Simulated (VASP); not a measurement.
# PtS2 (P-3m1) in VASP: settings compared

Aim: see how the results for PtS2 move with the level of theory and the settings. Levels: RPBE+D4, PBE+D4, revPBE+D4, r2SCAN+D4. Tasks: single point.

All numbers are computed with VASP 6.6.1; they aren't measurements. Logs are shortened: lines on timing, memory, paths and dates and some standing lists are left out, and cuts for length are marked.

## (1) The cell of the first run

Symmetry: P-3m1, No. 164, trigonal system. The conventional cell has a = 3.582 Å, b = 3.582 Å, c = 4.503 Å, α = 90.00°, β = 90.00°, γ = 120.00°. Pt (site symmetry -3m) has 6 S at 2.39 Å within 3.2 Å. Within 3.2 Å of S (site symmetry 3m) lie 3 Pt at 2.39 Å and 6 S at 2.94 to 3.18 Å.

## (2) Single point, RPBE+D4 (16.68 Å³/atom)

Contents of INCAR:

```
SYSTEM = PtS2
PREC = Accurate
ENCUT = 500
EDIFF = 1E-6
ISMEAR = 0
SIGMA = 0.05
LREAL = .False.
LASPH = .True.
NELM = 120
ALGO = Normal
ISIF = 2
LWAVE = .False.
LCHARG = .False.
GGA = RP
IVDW = 13
NBANDS = 18
GGA_COMPAT = .False.
```

Contents of KPOINTS:

```
Automatic mesh
0
Gamma
  8 8 6
  0 0 0
```

Contents of POSCAR:

```
PtS2
1.0
    3.5819486067      0.0000000001      0.0000000000
   -1.7909743035      3.1020584884      0.0000000000
    0.0000000000      0.0000000000      4.5030543179
Pt S
1 2
Direct
    0.0000000000      0.0000000000      0.0000000000
    0.3333333333      0.6666666667      0.2676959414
    0.6666666667      0.3333333333      0.7323040586
```

Potentials or basis: VASP PAW PBE potentials, release 64 (Pt, S).

Run with:

```sh
$ cat potpaw_PBE.64/Pt/POTCAR potpaw_PBE.64/S/POTCAR > POTCAR
$ mpirun -np 1 vasp_std > vasp.out
```

OUTCAR:

```text
SYSTEM = PtS2
   PREC = Accurate
   ENCUT = 500
   EDIFF = 1E-6
   ISMEAR = 0
   LREAL = .False.
   LASPH = .True.
   NELM = 120
   ISIF = 2
   GGA = RP
   IVDW = 13

 ion  position               nearest neighbor table
   1  0.000  0.000  0.000-   2 2.39   3 2.39   3 2.39   2 2.39   3 2.39   2 2.39
   2  0.333  0.667  0.268-   1 2.39   1 2.39   1 2.39
   3  0.667  0.333  0.732-   1 2.39   1 2.39   1 2.39

  LATTYP: Found a hexagonal cell.
 ALAT       =     3.5819486067
 C/A-ratio  =     1.2571521293

  Lattice vectors:

 A1 = (   3.5819486067,   0.0000000001,   0.0000000000)
 A2 = (  -1.7909743035,   3.1020584884,   0.0000000000)
 A3 = (   0.0000000000,   0.0000000000,   4.5030543179)

Analysis of symmetry for initial positions (statically):
=====================================================================
 Subroutine PRICEL returns:
 Original cell was already a primitive cell.

 Routine SETGRP: Setting up the symmetry group for a
 hexagonal supercell.

 Subroutine GETGRP returns: Found 12 space group operations
 (whereof 12 operations were pure point group operations)
 out of a pool of 24 trial point group operations.

The static configuration has the point symmetry D_3d.

Analysis of symmetry for dynamics (positions and initial velocities):
=====================================================================
 Subroutine PRICEL returns:
 Original cell was already a primitive cell.

 Routine SETGRP: Setting up the symmetry group for a
 hexagonal supercell.

 Subroutine GETGRP returns: Found 12 space group operations
 (whereof 12 operations were pure point group operations)
 out of a pool of 24 trial point group operations.

The dynamic configuration has the point symmetry D_3d.

 Subroutine INISYM returns: Found 12 space group operations
 (whereof 12 operations are pure point group operations),
 and found     1 'primitive' translations

----------------------------------------------------------------------------------------

                                     Primitive cell

  volume of cell :      50.0353

  direct lattice vectors                    reciprocal lattice vectors
     3.581948607  0.000000000  0.000000000     0.279177652  0.161183292  0.000000000
    -1.790974304  3.102058488  0.000000000    -0.000000000  0.322366585  0.000000000
     0.000000000  0.000000000  4.503054318     0.000000000  0.000000000  0.222071494

  length of vectors
     3.581948607  3.581948607  4.503054318     0.322366585  0.322366585  0.222071494

  position of ions in fractional coordinates (direct lattice)
     0.000000000  0.000000000  0.000000000
     0.333333333  0.666666667  0.267695941
     0.666666667  0.333333333  0.732304059

  ion indices of the primitive-cell ions
   primitive index   ion index
                 1           1
                 2           2
                 3           3

----------------------------------------------------------------------------------------

 KPOINTS: Automatic mesh

Automatic generation of k-mesh.
 Grid dimensions read from file:
 generate k-points for:    8    8    6

 Generating k-lattice:

  Cartesian coordinates                     Fractional coordinates (reciprocal lattice)
     0.034897206  0.020147912  0.000000000     0.125000000  0.000000000  0.000000000
    -0.000000000  0.040295823  0.000000000     0.000000000  0.125000000  0.000000000
     0.000000000  0.000000000  0.037011916     0.000000000  0.000000000  0.166666667

  Length of vectors
     0.040295823  0.040295823  0.037011916

  Shift w.r.t. Gamma in fractional coordinates (k-lattice)
     0.000000000  0.000000000  0.000000000

 Subroutine IBZKPT returns following result:
 ===========================================

 Found     50 irreducible k-points:

 Following reciprocal coordinates:
            Coordinates               Weight
  0.000000  0.000000  0.000000      1.000000
  0.125000  0.000000  0.000000      6.000000
  0.250000  0.000000  0.000000      6.000000
  0.375000 -0.000000  0.000000      6.000000
  0.500000  0.000000  0.000000      3.000000
  0.125000  0.125000  0.000000      6.000000
[... 16 lines left out ...]
 -0.125000  0.500000  0.166667     12.000000
  0.250000  0.250000  0.166667     12.000000
 [... further k-points ...]
   k-points           NKPTS =     50   k-points in BZ     NKDIM =     50   number of bands    NBANDS=     18
   number of dos      NEDOS =    301   number of ions     NIONS =      3
   total plane-waves  NPLWV =  28224
   dimension x,y,z NGX =    28 NGY =   28 NGZ =   36
   dimension x,y,z NGXF=    56 NGYF=   56 NGZF=   72
   ions per type =               1   2
   NGX,Y,Z   is equivalent  to a cutoff of  13.00, 13.00, 13.29 a.u.
   NGXF,Y,Z  is equivalent  to a cutoff of  25.99, 25.99, 26.58 a.u.
 SYSTEM =  PtS2
   PREC   = accura    normal or accurate (medium, high low for compatibility)
   ISTART =      0    job   : 0-new  1-cont  2-samecut
   ICHARG =      2    charge: 1-file 2-atom 10-const
   ISPIN  =      1    spin polarized calculation?
   LNONCOLLINEAR =      F non collinear calculations
   LSORBIT =      F    spin-orbit coupling
   LASPH  =      T    aspherical Exc in radial PAW
   ENCUT  =  500.0 eV  36.75 Ry    6.06 a.u.   6.53  6.53  8.21*2*pi/ulx,y,z
   NELM   =    120;   NELMIN=  2; NELMDL= -5     # of ELM steps
   EDIFF  = 0.1E-05   stopping-criterion for ELM
   LREAL  =      F    real-space projection
   EDIFFG = 0.1E-04   stopping-criterion for IOM
   NSW    =      0    number of steps for IOM
   IBRION =     -1    ionic relax: 0-MD 1-quasi-New 2-CG
   NFREE  =      0    steps in history (QN), initial steepest desc. (CG)
   ISIF   =      2    stress and relaxation
   ISYM   =      2    0-nonsym 1-usesym 2-fastsym
   POTIM  = 0.5000    time-step for ionic-motion
   TEBEG  =    0.0;   TEEND  =   0.0 temperature during run
   PSTRESS=    0.0 pullay stress
   NELECT =      22.0000    total number of electrons
   NUPDOWN=      -1.0000    fix difference up-down
   EMIN   =  10.00;   EMAX   =-10.00  energy-range for DOS
   EFERMI =   0.00;   METHOD = LEGACY
   ISMEAR =     0;   SIGMA  =   0.05  broadening in eV -4-tet -1-fermi 0-gaus
   EFERMI_NEDOS =   21; number of points for ismear=-14 and -15
   IALGO  =     38    algorithm
   IMIX   =      4    mixing-type and parameters
     AMIX     =   0.40;   BMIX     =  1.00
     AMIX_MAG =   1.60;   BMIX_MAG =  1.00
  volume/ion in A,a.u.               =      16.68       112.55
  Fermi-wavevector in a.u.,A,eV,Ry     =   1.244869  2.352461 21.084923  1.549698
  Thomas-Fermi vector in A             =   2.379116
   LORBIT       =      0    0 simple, 1 ext, 2 COOP (PROOUT), +10 PAW based schemes
   GGA     = RP    functional components
   LHFCALC =     F    Hartree Fock is set to
   AEXX    =    0.0000 exact exchange contribution
   IVDW    =    13    specifies the selected vdW correction
   LEPSILON=     F    determine dielectric tensor
   LRPA    =     F    only Hartree local field effects (RPA)
 non-spin polarized calculation
 Gauss-broadening in eV      SIGMA  =   0.05
  energy-cutoff  :      500.00
  volume of cell :       50.04
 maximum number of plane-waves:      1295
 NGX is ok and might be reduce to    28

 number of electron      22.0000000 magnetization

 Free energy of the ion-electron system (eV)
  ---------------------------------------------------
  ext. energy  EPLUGINS =         0.00000000
  ---------------------------------------------------
  free energy    TOTEN  =       -13.81711114 eV

  energy without entropy =      -13.81680818  energy(sigma->0) =      -13.81695966

 E-fermi :   8.6227     XC(G=0): -11.1596

 val. band max:        8.4205571979   @ k =   0.0000   0.1250   0.1667
 cond. band min:       8.6593121701   @ k =   0.1250   0.1250   0.5000
 fundamental gap:      0.2387549722
 Fermi energy:         8.6227251768

 k-point     1 :       0.0000    0.0000    0.0000
  band No.  band energies     occupation
      1      -7.6258      2.00000
      2      -3.8691      2.00000
      3       0.7535      2.00000
      4       1.4096      2.00000
      5       1.4096      2.00000
      6       4.2961      2.00000
[... 10 lines left out ...]
     17      15.8846      0.00000
     18      20.8301      0.00000

 k-point     2 :       0.1250    0.0000    0.0000
  band No.  band energies     occupation
      1      -7.4310      2.00000
      2      -4.0345      2.00000
      3       0.9740      2.00000
      4       1.5393      2.00000
      5       1.6605      2.00000
      6       3.9942      2.00000
[... 10 lines left out ...]
     17      16.4141      0.00000
     18      18.7979      0.00000

 k-point     3 :       0.2500    0.0000    0.0000
  band No.  band energies     occupation
      1      -6.8880      2.00000
      2      -4.4169      2.00000
      3       1.5542      2.00000
      4       1.8649      2.00000
      5       2.1938      2.00000
      6       3.0115      2.00000
[... 10 lines left out ...]
     17      16.9328      0.00000
     18      17.4589      0.00000

 k-point     4 :       0.3750   -0.0000    0.0000
  band No.  band energies     occupation
      1      -6.1378      2.00000
      2      -4.8663      2.00000
      3       1.3026      2.00000
      4       2.1762      2.00000
      5       2.3883      2.00000
      6       3.4380      2.00000
[... 10 lines left out ...]
     17      16.3329      0.00000
     18      17.9286      0.00000

 k-point     5 :       0.5000    0.0000    0.0000
  band No.  band energies     occupation
      1      -5.4833      2.00000
      2      -5.3427      2.00000
      3       0.7599      2.00000
      4       2.2784      2.00000
      5       2.7802      2.00000
      6       4.2120      2.00000
[... 10 lines left out ...]
     17      16.1711      0.00000
     18      19.6426      0.00000

 k-point     6 :       0.1250    0.1250    0.0000
  band No.  band energies     occupation
      1      -7.0616      2.00000
      2      -4.3011      2.00000
      3       1.3553      2.00000
      4       1.8125      2.00000
      5       2.0487      2.00000
      6       3.4755      2.00000
[... 10 lines left out ...]
     17      17.3263      0.00000
     18      17.4108      0.00000

 k-point     7 :       0.2500    0.1250    0.0000
  band No.  band energies     occupation
      1      -6.4131      2.00000
      2      -4.6812      2.00000
      3       1.8362      2.00000
      4       1.9354      2.00000
      5       2.4136      2.00000
      6       2.7529      2.00000
[... 10 lines left out ...]
     17      16.8364      0.00000
     18      17.6904      0.00000

 k-point     8 :       0.3750    0.1250    0.0000
  band No.  band energies     occupation
      1      -5.6942      2.00000
      2      -5.0997      2.00000
      3       0.9896      2.00000
      4       2.0710      2.00000
      5       2.8059      2.00000
      6       3.2196      2.00000
[... 10 lines left out ...]
     17      17.2552      0.00000
     18      18.2539      0.00000
[... 229 lines left out ...]
     17      16.7843      0.00000
     18      17.5460      0.00000

 k-point    20 :       0.2500    0.1250    0.1667
  band No.  band energies     occupation
      1      -6.2698      2.00000
      2      -4.8728      2.00000
      3       1.6520      2.00000
      4       2.0044      2.00000
      5       2.4173      2.00000
      6       3.0722      2.00000
[... 10 lines left out ...]
     17      16.9066      0.00000
     18      17.8823      0.00000

 k-point    21 :      -0.1250    0.3750    0.1667
  band No.  band energies     occupation
      1      -6.3395      2.00000
      2      -4.7215      2.00000
      3       1.2955      2.00000
      4       1.7562      2.00000
      5       2.2185      2.00000
      6       3.2139      2.00000
[... 10 lines left out ...]
     17      16.6602      0.00000
     18      18.7651      0.00000

 k-point    22 :       0.3750    0.1250    0.1667
  band No.  band energies     occupation
      1      -5.5409      2.00000
      2      -5.2400      2.00000
      3       1.0147      2.00000
      4       2.0207      2.00000
      5       2.8939      2.00000
      6       3.0202      2.00000
[... 10 lines left out ...]
     17      17.8644      0.00000
     18      18.2756      0.00000

 k-point    23 :      -0.1250    0.5000    0.1667
  band No.  band energies     occupation
      1      -5.7470      2.00000
      2      -4.9654      2.00000
      3       0.7903      2.00000
      4       1.8070      2.00000
      5       2.4342      2.00000
      6       3.6839      2.00000
[... 10 lines left out ...]
     17      17.4787      0.00000
     18      19.1025      0.00000

 k-point    24 :       0.2500    0.2500    0.1667
  band No.  band energies     occupation
      1      -5.7342      2.00000
      2      -4.9984      2.00000
      3       1.3270      2.00000
      4       1.7597      2.00000
      5       2.2162      2.00000
      6       3.2057      2.00000
[... 10 lines left out ...]
     17      16.7835      0.00000
     18      18.1176      0.00000

 [... further k-points ...]

------------------------ aborting loop because EDIFF is reached ----------------------------------------

  DFT-D4 for vdW energy calculation

  Edisp (eV):   -2.99508

  FORCE on cell =-STRESS in cart. coord.  units (eV):
  Direction    XX          YY          ZZ          XY          YZ          ZX
  --------------------------------------------------------------------------------------
  -------------------------------------------------------------------------------------
  Total      -0.61728    -0.61728    -0.55244     0.00000    -0.00000     0.00000
  in kB     -19.76589   -19.76589   -17.68955     0.00000    -0.00000     0.00000
  external pressure =      -19.07 kB  Pullay stress =        0.00 kB

 VOLUME and BASIS-vectors are now :
 -----------------------------------------------------------------------------
  energy-cutoff  :      500.00
  volume of cell :       50.04
      direct lattice vectors                 reciprocal lattice vectors
     3.581948607  0.000000000  0.000000000     0.279177652  0.161183292  0.000000000
    -1.790974304  3.102058488  0.000000000    -0.000000000  0.322366585  0.000000000
     0.000000000  0.000000000  4.503054318     0.000000000  0.000000000  0.222071494

 POSITION                                       TOTAL-FORCE (eV/Angst)
 -----------------------------------------------------------------------------------
      0.00000      0.00000      0.00000         0.000000     -0.000000      0.000000
     -0.00000      2.06804      1.20545        -0.000000      0.000000     -0.046831
      1.79097      1.03402      3.29760         0.000000     -0.000000      0.046831
 -----------------------------------------------------------------------------------
    total drift:                               -0.000000      0.000000      0.000000

  FREE ENERGIE OF THE ION-ELECTRON SYSTEM (eV)
  ---------------------------------------------------
  free  energy   TOTEN  =       -16.8121866365 eV

  energy  without entropy=      -16.8118836775  energy(sigma->0) =      -16.81203516
```

Wall time 46 s (1 thread of Intel Xeon (Emerald Rapids), shared host); peak memory 0.2 GiB.

What came out:

```
Free energy                : -16.8122 eV
Pressure                   : -1.9 GPa
Largest force              : 0.047 eV/Å
Band gap on the k mesh     : zero (bands 11 and 12 overlap by 0.11 eV)
Dispersion energy per atom : -0.998 eV
```

Forces on the atoms (eV/Å):
```
Pt   0.000  0.000  0.000
S    0.000  0.000 -0.047
S    0.000  0.000  0.047
```

Stress tensor (GPa, compression positive):
```
-1.98  0.00  0.00
 0.00 -1.98  0.00
 0.00  0.00 -1.77
```

Caveat: the PAW data sets were made with another functional, which shifts forces and pressure a little; spin-orbit coupling is left out, which moves the levels of the heavy elements.

## (3) Single point, PBE+D4 (18.07 Å³/atom)

This run uses another cell than the first one, of 18.07 Å³/atom.

Contents of INCAR:

```
SYSTEM = PtS2
  PREC = Accurate
  ENCUT = 500
  EDIFF = 1E-6
  ISMEAR = 0
  SIGMA = 0.05
  LREAL = .False.
  LASPH = .True.
  NELM = 120
  ALGO = Normal
  ISIF = 2
  LWAVE = .False.
  LCHARG = .False.
  GGA = PE
  IVDW = 13
  NBANDS = 18
  GGA_COMPAT = .False.
```

KPOINTS is that of step 2.

Contents of POSCAR:

```
PtS2
1.0
    3.5861405063      0.0000000001      0.0000000000
   -1.7930702532      3.1056887799      0.0000000000
    0.0000000000      0.0000000000      4.8679442837
Pt S
1 2
Direct
    0.0000000000      0.0000000000      0.0000000000
    0.3333333333      0.6666666667      0.2489108230
    0.6666666667      0.3333333333      0.7510891770
```

Potentials or basis: VASP PAW PBE potentials, release 64 (Pt, S).

Run with:

```sh
$ cat potpaw_PBE.64/Pt/POTCAR potpaw_PBE.64/S/POTCAR > POTCAR
$ mpirun -np 1 vasp_std > vasp.out
```

Wall time 44 s (1 thread of Intel Xeon 8481C, shared host); peak memory 0.2 GiB.

The run converged. Its results:

| Property | Result |
| --- | --- |
| Free energy | -16.7039 eV |
| Pressure | -1.6 GPa |
| Largest force | 0.038 eV/Å |
| Band gap on the k mesh | 0.44 eV (least direct gap 0.92 eV) |
| Dispersion energy per atom | -0.444 eV |

Forces in eV/Å, atoms in the order of the input:
```
Pt   0.000  0.000  0.000
S    0.000  0.000 -0.038
S    0.000  0.000  0.038
```

Stress tensor (GPa, compression positive):
```
-1.70  0.00  0.00
 0.00 -1.70  0.00
 0.00  0.00 -1.46
```

Levels at points of the mesh, in eV from the valence-band top:
| k point | band 7 | band 8 | band 9 | band 10 | band 11 | band 12 | band 13 | band 14 | band 15 | band 16 |
| --- | --- | --- | --- | --- | --- | --- | --- | --- | --- | --- |
| (0.00, 0.00, 0.00) | -3.97 | -2.24 | -1.36 | -1.36 | 0.00 | 1.59 | 1.59 | 4.16 | 5.10 | 7.68 |
| (0.50, 0.00, 0.00) | -3.62 | -3.59 | -3.33 | -3.24 | -2.70 | 1.08 | 2.35 | 5.27 | 6.35 | 7.67 |
| (0.00, 0.00, 0.50) | -4.01 | -2.94 | -1.73 | -1.73 | -1.34 | 2.37 | 2.37 | 5.39 | 6.82 | 7.23 |
| (0.50, 0.00, 0.50) | -3.37 | -3.34 | -2.99 | -2.98 | -1.48 | 1.21 | 1.83 | 5.02 | 5.16 | 7.63 |

Caveat: spin-orbit coupling is left out, which moves the levels of the heavy elements.

(Part 1 of 3 ends here.)

The gap in the log of VASP goes by the Fermi energy; the results here count the filled bands.